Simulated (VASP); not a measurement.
# BeZn2Te3 (P3m1) in VASP: notebook

Runs on BeZn2Te3. Level: PBE. Tasks: relaxation of shape and atoms at fixed volume.

Everything below comes from runs of VASP 6.6.1. Logs are shortened: lines on timing, memory, paths and dates and some standing lists are left out, and cuts for length are marked.

## (1) The cell of the first run

The structure is trigonal, space group P3m1 (No. 156). The conventional cell has a = 4.116 Å, b = 4.116 Å, c = 10.128 Å, α = 90.00°, β = 90.00°, γ = 120.00°. Within 3.1 Å of Be (site symmetry 3m) lie 4 Te at 2.38 to 2.48 Å. Zn (site symmetry 3m) has 4 Te at 2.56 to 2.57 Å within 3.4 Å. Within 3.4 Å of Zn (site symmetry 3m) lie 4 Te at 2.56 to 2.58 Å. Te (site symmetry 3m) has 1 Be at 2.38 Å and 3 Zn at 2.56 Å within 3.1 Å. Te (site symmetry 3m) has 3 Be at 2.48 Å and 1 Zn at 2.58 Å within 3.3 Å. Within 3.4 Å of Te (site symmetry 3m) lie 4 Zn at 2.56 to 2.57 Å.

## (2) Relaxation of shape and atoms at fixed volume, PBE (24.76 Å³/atom)

File INCAR:

```
SYSTEM = BeZn2Te3
PREC = Accurate ; ENCUT = 600
EDIFF = 1E-7 ; ISMEAR = 0
SIGMA = 0.02 ; LREAL = .FALSE.
LASPH = .TRUE. ; NELM = 120
ALGO = Normal ; ISIF = 4
LWAVE = .FALSE. ; LCHARG = .FALSE.
GGA = PE ; IBRION = 2
NSW = 50 ; EDIFFG = -0.01
GGA_COMPAT = .FALSE. ; NELMIN = 4
```

File KPOINTS:

```
regular mesh
0
G
  6 6 4
  0 0 0
```

File POSCAR:

```
BeZn2Te3
1.0
    4.1157508523      0.0000000000      0.0000000000
   -2.0578754261      3.5643447937      0.0000000000
    0.0000000000      0.0000000000     10.1280439281
Be Zn Te
1 2 3
Direct
    0.3333333333      0.6666666667      0.6660175480
    0.0000000000      0.0000000000      0.9945628620
    0.6666666667      0.3333333333      0.3423578634
    0.3333333333      0.6666666667      0.9009855746
    0.6666666667      0.3333333333      0.5975373922
    0.0000000000      0.0000000000      0.2485387596
```

Potentials or basis: VASP PAW PBE potentials, release 64 (Be, Zn, Te).

The run is started by

```sh
> cat potpaw_PBE.64/Be/POTCAR potpaw_PBE.64/Zn/POTCAR potpaw_PBE.64/Te/POTCAR > POTCAR
> mpirun -np 1 vasp_std > vasp.out
```

OUTCAR:

```text
SYSTEM = BeZn2Te3
   PREC = Accurate
   ENCUT = 600
   EDIFF = 1E-7
   ISMEAR = 0
   LREAL = .FALSE.
   LASPH = .TRUE.
   NELM = 120
   ISIF = 4
   GGA = PE
   IBRION = 2
   NSW = 50
   EDIFFG = -0.01
   NELMIN = 4

 ion  position               nearest neighbor table
   1  0.333  0.667  0.666-   4 2.38   5 2.48   5 2.48   5 2.48
   2  0.000  0.000  0.995-   4 2.56   4 2.56   4 2.56   6 2.57
   3  0.667  0.333  0.342-   6 2.56   6 2.56   6 2.56   5 2.58
   4  0.333  0.667  0.901-   1 2.38   2 2.56   2 2.56   2 2.56
   5  0.667  0.333  0.598-   1 2.48   1 2.48   1 2.48   3 2.58
   6  0.000  0.000  0.249-   3 2.56   3 2.56   3 2.56   2 2.57

  LATTYP: Found a hexagonal cell.
 ALAT       =     4.1157508523
 C/A-ratio  =     2.4608010279

  Lattice vectors:

 A1 = (   4.1157508523,   0.0000000000,   0.0000000000)
 A2 = (  -2.0578754261,   3.5643447937,   0.0000000000)
 A3 = (   0.0000000000,   0.0000000000,  10.1280439281)

Analysis of symmetry for initial positions (statically):
=====================================================================
 Subroutine PRICEL returns:
 Original cell was already a primitive cell.

 Routine SETGRP: Setting up the symmetry group for a
 hexagonal supercell.

 Subroutine GETGRP returns: Found  6 space group operations
 (whereof  6 operations were pure point group operations)
 out of a pool of 24 trial point group operations.

The static configuration has the point symmetry C_3v.

Analysis of symmetry for dynamics (positions and initial velocities):
=====================================================================
 Subroutine PRICEL returns:
 Original cell was already a primitive cell.

 Routine SETGRP: Setting up the symmetry group for a
 hexagonal supercell.

 Subroutine GETGRP returns: Found  6 space group operations
 (whereof  6 operations were pure point group operations)
 out of a pool of 24 trial point group operations.

The dynamic configuration has the point symmetry C_3v.

 Subroutine INISYM returns: Found  6 space group operations
 (whereof  6 operations are pure point group operations),
 and found     1 'primitive' translations

----------------------------------------------------------------------------------------

                                     Primitive cell

  volume of cell :     148.5779

  direct lattice vectors                    reciprocal lattice vectors
     4.115750852  0.000000000  0.000000000     0.242969032  0.140278236  0.000000000
    -2.057875426  3.564344794  0.000000000     0.000000000  0.280556472  0.000000000
     0.000000000  0.000000000 10.128043928     0.000000000  0.000000000  0.098735749
[... 83 lines left out ...]
   ISTART =      0    job   : 0-new  1-cont  2-samecut
   ICHARG =      2    charge: 1-file 2-atom 10-const
   ISPIN  =      1    spin polarized calculation?
   LNONCOLLINEAR =      F non collinear calculations
   LSORBIT =      F    spin-orbit coupling
   LASPH  =      T    aspherical Exc in radial PAW
   ENCUT  =  600.0 eV  44.10 Ry    6.64 a.u.   8.22  8.22 20.23*2*pi/ulx,y,z
   NELM   =    120;   NELMIN=  4; NELMDL= -5     # of ELM steps
   EDIFF  = 0.1E-06   stopping-criterion for ELM
   LREAL  =      F    real-space projection
   EDIFFG = -.1E-01   stopping-criterion for IOM
   NSW    =     50    number of steps for IOM
   IBRION =      2    ionic relax: 0-MD 1-quasi-New 2-CG
   NFREE  =      1    steps in history (QN), initial steepest desc. (CG)
   ISIF   =      4    stress and relaxation
   ISYM   =      2    0-nonsym 1-usesym 2-fastsym
   POTIM  = 0.5000    time-step for ionic-motion
   TEBEG  =    0.0;   TEEND  =   0.0 temperature during run
   PSTRESS=    0.0 pullay stress
   NELECT =      44.0000    total number of electrons
   NUPDOWN=      -1.0000    fix difference up-down
   EMIN   =  10.00;   EMAX   =-10.00  energy-range for DOS
   EFERMI =   0.00;   METHOD = LEGACY
   ISMEAR =     0;   SIGMA  =   0.02  broadening in eV -4-tet -1-fermi 0-gaus
   EFERMI_NEDOS =   21; number of points for ismear=-14 and -15
   IALGO  =     38    algorithm
   IMIX   =      4    mixing-type and parameters
     AMIX     =   0.40;   BMIX     =  1.00
     AMIX_MAG =   1.60;   BMIX_MAG =  1.00
  volume/ion in A,a.u.               =      24.76       167.11
  Fermi-wavevector in a.u.,A,eV,Ry     =   1.091208  2.062084 16.200936  1.190735
  Thomas-Fermi vector in A             =   2.227449
   LORBIT       =      0    0 simple, 1 ext, 2 COOP (PROOUT), +10 PAW based schemes
   GGA     = PE    functional components
   LHFCALC =     F    Hartree Fock is set to
   AEXX    =    0.0000 exact exchange contribution
   IVDW    =     0    specifies the selected vdW correction
   LEPSILON=     F    determine dielectric tensor
   LRPA    =     F    only Hartree local field effects (RPA)
 conjugate gradient relaxation of ions
 non-spin polarized calculation
 Gauss-broadening in eV      SIGMA  =   0.02
  energy-cutoff  :      600.00
  volume of cell :      148.58
 maximum number of plane-waves:      5008
 NGX is ok and might be reduce to    36

--------------------------------------- Ionic step        1  -------------------------------------------

 number of electron      44.0000016 magnetization

 Free energy of the ion-electron system (eV)
  ---------------------------------------------------
  ext. energy  EPLUGINS =         0.00000000
  ---------------------------------------------------
  free energy    TOTEN  =       -17.57041465 eV

  energy without entropy =      -17.57041465  energy(sigma->0) =      -17.57041465

------------------------ aborting loop because EDIFF is reached ----------------------------------------

  FORCE on cell =-STRESS in cart. coord.  units (eV):
  Direction    XX          YY          ZZ          XY          YZ          ZX
  --------------------------------------------------------------------------------------
  -------------------------------------------------------------------------------------
  Total        5.1814731      5.1814731      5.2416920      0.0000000      0.0000000      0.0000000
  in kB       55.8739619     55.8739619     56.5233273      0.0000000      0.0000000      0.0000000
  external PRESSURE =      56.0904171 kB  Pullay stress =       0.0000000 kB
[... 147 lines left out ...]
--------------------------------------- Ionic step        5  -------------------------------------------

 number of electron      44.0000016 magnetization

 Free energy of the ion-electron system (eV)
  ---------------------------------------------------
  ext. energy  EPLUGINS =         0.00000000
  ---------------------------------------------------
  free energy    TOTEN  =       -17.57092792 eV

  energy without entropy =      -17.57092792  energy(sigma->0) =      -17.57092792

 E-fermi :   4.6829     XC(G=0):  -9.2629

 val. band max:        4.5651478599   @ k =   0.0000   0.0000   0.0000
 cond. band min:       6.3900485196   @ k =   0.5000   0.0000   0.0000
 fundamental gap:      1.8249006597
 Fermi energy:         4.6828754347

 k-point     1 :       0.0000    0.0000    0.0000
  band No.  band energies     occupation
      1      -7.9513      2.00000
      2      -7.2420      2.00000
      3      -7.0301      2.00000
      4      -2.7143      2.00000
      5      -2.7143      2.00000
      6      -2.7105      2.00000
[... 718 lines left out ...]
  FREE ENERGIE OF THE ION-ELECTRON SYSTEM (eV)
  ---------------------------------------------------
  free  energy   TOTEN  =       -17.5709279249 eV

  energy  without entropy=      -17.5709279249  energy(sigma->0) =      -17.57092792

 reached required accuracy - stopping structural energy minimisation
```

Wall time 8.5 min (1 thread of Oxide Virtual Turin-like, shared host); peak memory 0.36 GiB.

Results:

```yaml
Free_energy: -17.5709 eV
Energy_gained_by_relaxing: 0.1 meV/atom
Ionic_steps: 5
Pressure_after_relaxing: 5.6 GPa
Largest_force_after_relaxing: 0.007 eV/Å
Band_gap_on_the_k_mesh: 1.82 eV (least direct gap 2.01 eV)
```

Forces in eV/Å, atoms in the order of the input:
```
Be   0.000  0.000 -0.004
Zn   0.000  0.000 -0.005
Zn   0.000  0.000 -0.003
Te   0.000  0.000  0.003
Te   0.000  0.000  0.002
Te   0.000  0.000  0.007
```

The path:
```csv
step,energy change (eV),largest force (eV/Å),pressure (GPa),volume (Å³)
1,0.0000,0.0556,5.61,148.58
2,-0.0003,0.0284,5.61,148.58
3,-0.0004,0.0262,5.59,148.58
4,-0.0005,0.0131,5.59,148.58
5,-0.0005,0.0066,5.58,148.58
```

Final structure:
```
Be Zn Te
1.0
     4.11408    0.00000    0.00000
    -2.05704    3.56290    0.00000
     0.00000    0.00000   10.13626
Be Zn Te
1 2 3
Direct
  0.33333 0.66667 0.66533
  0.00000 0.00000 0.99491
  0.66667 0.33333 0.34303
  0.33333 0.66667 0.90047
  0.66667 0.33333 0.59786
  0.00000 0.00000 0.24838
```

Levels at points of the mesh, in eV from the valence-band top:
```
           k point  band 18  band 19  band 20  band 21  band 22  band 23  band 24  band 25  band 26
(0.00, 0.00, 0.00)    -0.67    -0.67    -0.23     0.00     0.00     2.01     2.37     2.53     3.57
(0.50, 0.00, 0.00)    -2.76    -2.46    -2.43    -1.69    -1.42     1.82     2.11     2.99     3.05
(0.00, 0.00, 0.50)    -1.49    -0.46    -0.46    -0.22    -0.22     2.17     2.70     2.89     3.71
(0.50, 0.00, 0.50)    -3.21    -2.75    -2.08    -1.26    -1.08     1.97     2.08     2.64     3.46
```

Caveat: spin-orbit coupling is left out, which moves the levels of the heavy elements. A k mesh can miss the band edges.

## (3) Relaxation of shape and atoms at fixed volume, PBE (25.58 Å³/atom)

This run uses another cell than the first one, of 25.58 Å³/atom.

File INCAR:

```
PREC = Accurate ; ENCUT = 600
EDIFF = 1E-7 ; ISMEAR = 0
SIGMA = 0.02 ; LREAL = F
LASPH = T ; NELM = 120
ALGO = Normal ; ISIF = 4
LWAVE = F ; LCHARG = F
GGA = PE ; IBRION = 2
NSW = 50 ; EDIFFG = -0.01
GGA_COMPAT = F ; NELMIN = 4
```

File KPOINTS:

```
regular mesh
0
Gamma
  6 6 4
```

File POSCAR:

```
BeZn2Te3
1.0
    4.1622306432      0.0000000000      0.0000000000
   -2.0811153216      3.6045974734      0.0000000000
    0.0000000000      0.0000000000     10.2295824401
Be Zn Te
1 2 3
Direct
    0.3333333333      0.6666666667      0.6666231573
    0.0000000000      0.0000000000      0.9943213920
    0.6666666667      0.3333333333      0.3418038535
    0.3333333333      0.6666666667      0.9013919496
    0.6666666667      0.3333333333      0.5972429630
    0.0000000000      0.0000000000      0.2486166845
```

Potentials or basis: VASP PAW PBE potentials, release 64 (Be, Zn, Te).

The run is started by

```sh
> cat potpaw_PBE.64/Be/POTCAR potpaw_PBE.64/Zn/POTCAR potpaw_PBE.64/Te/POTCAR > POTCAR
> mpirun -np 1 vasp_std > vasp.out
```

Wall time 6.6 min (1 thread of Oxide Virtual Turin-like, shared host); peak memory 0.37 GiB.

Results (log left out):

* Free energy: -17.7084 eV
* Energy gained by relaxing: 0.1 meV/atom
* Ionic steps: 6
* Pressure after relaxing: 3.4 GPa
* Largest force after relaxing: 0.003 eV/Å
* Band gap on the k mesh: 1.88 eV

Forces in eV/Å, atoms in the order of the input:
```
Be   0.000  0.000  0.000
Zn   0.000  0.000  0.002
Zn   0.000  0.000  0.000
Te   0.000  0.000  0.001
Te   0.000  0.000 -0.001
Te   0.000  0.000 -0.003
```

Step by step:
```tsv
step	energy change (eV)	largest force (eV/Å)	pressure (GPa)	volume (Å³)
1	0.0000	0.0544	3.47	153.48
2	-0.0002	0.0277	3.46	153.48
3	-0.0003	0.0250	3.45	153.48
4	-0.0004	0.0128	3.45	153.48
5	-0.0004	0.0131	3.44	153.48
6	-0.0004	0.0031	3.44	153.48
```

Final structure:
```
Be Zn Te
1.0
     4.16024    0.00000    0.00000
    -2.08012    3.60287    0.00000
     0.00000    0.00000   10.23939
Be Zn Te
1 2 3
Direct
  0.33333 0.66667 0.66592
  0.00000 0.00000 0.99462
  0.66667 0.33333 0.34243
  0.33333 0.66667 0.90095
  0.66667 0.33333 0.59753
  0.00000 0.00000 0.24854
```

Levels at points of the mesh, in eV from the valence-band top:
```
           k point  band 18  band 19  band 20  band 21  band 22  band 23  band 24  band 25  band 26
(0.00, 0.00, 0.00)    -0.64    -0.64    -0.21     0.00     0.00     1.88     2.30     2.46     3.63
(0.50, 0.00, 0.00)    -2.62    -2.33    -2.31    -1.60    -1.35     1.93     2.18     2.98     3.04
(0.00, 0.00, 0.50)    -1.40    -0.43    -0.43    -0.20    -0.20     2.12     2.61     2.78     3.75
(0.50, 0.00, 0.50)    -3.05    -2.59    -1.98    -1.18    -1.03     1.95     2.16     2.69     3.50
```

Caveat: spin-orbit coupling is left out, which moves the levels of the heavy elements. A k mesh can miss the band edges.
